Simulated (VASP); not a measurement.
Set up this calculation in VASP 6.6.1, as the native input.

```yaml
Task: relaxation of cell and atoms
Functional: PBE
Potentials_or_basis: VASP PAW PBE potentials, release 64 (Al, Mo_sv, W_sv)
Cutoff: 600 eV
k_mesh: 3 × 3 × 3
Occupations: gaussian, width 0.1 eV
Spin: no spin polarisation
Dipole_correction: no
Further_INCAR_settings: LREAL = Auto; ALGO = Normal; EDIFF = 1e-07; ISYM = 0; IBRION = 2; EDIFFG = -0.04; NSW = 45; ISIF = 3
```

The structure of Al4Mo7W5 lies in POSCAR:

```
Al4Mo7W5
1.0
    6.2983454951     -0.0014405310      0.0065801212
   -0.0014405310      6.3108516799     -0.0005581924
    0.0065801212     -0.0005581924      6.3303091716
Al Mo W
4 7 5
Direct
    0.0001995375      0.9977982655      0.0017376136
    0.0007077858      0.5014964451      0.4994115317
    0.2489672582      0.7497172829      0.2498368736
    0.7521673886      0.7498864462      0.7513550937
    0.4991116760      0.0051842649      0.0008825190
    0.2558117910      0.2488684751      0.2502936806
    0.5007813170      0.5009063414      0.0004451535
    0.5002971409      0.9968696352      0.5010826658
    0.7514619969      0.2491947321      0.2513559961
    0.2479697337      0.2486294519      0.7497485833
    0.7425301803      0.7496310808      0.2509128482
    0.0002680343      0.4905887865      0.0006740238
    0.0001802483      0.0080310277      0.5002346710
    0.4993189431      0.4931389730      0.5001694634
    0.7439220809      0.2488969662      0.7510242942
    0.2589447210      0.7490808429      0.7510472932
```

The input as run:

INCAR

```
  ALGO = Normal
  EDIFF = 1E-7
  EDIFFG = -0.04
  ENCUT = 600
  GGA = PE
  IBRION = 2
  ISIF = 3
  ISMEAR = 0
  ISYM = 0
  LASPH = True
  LCHARG = False
  LREAL = Auto
  LWAVE = False
  NELM = 80
  NSW = 45
  PREC = Accurate
  SIGMA = 0.1
```

KPOINTS

```
k-points
0
Gamma
  3 3 3
```

Potentials or basis: VASP PAW PBE potentials, release 64 (Al, Mo_sv, W_sv).

Command:

```console
$ cat potpaw_PBE.64/Al/POTCAR potpaw_PBE.64/Mo_sv/POTCAR potpaw_PBE.64/W_sv/POTCAR > POTCAR
$ mpirun -np 1 vasp_std > vasp.out
```

It gave:

* Relaxed volume: 15.74 Å³/atom
* Relaxed cell: a = 6.318 Å, b = 6.322 Å, c = 6.304 Å, α = 90.00°, β = 89.91°, γ = 90.00°
* Space group after relaxing (to 0.1 Å): P1 (No. 1)
* Energy gained by relaxing: 0.6 meV/atom
* Ionic steps: 4
* Pressure after relaxing: -0.2 GPa
* Largest force after relaxing: 0.028 eV/Å

Wall time 81 min on 1 thread of Oxide Virtual Turin-like Processor, with other jobs on the host, peak memory 0.53 GiB.
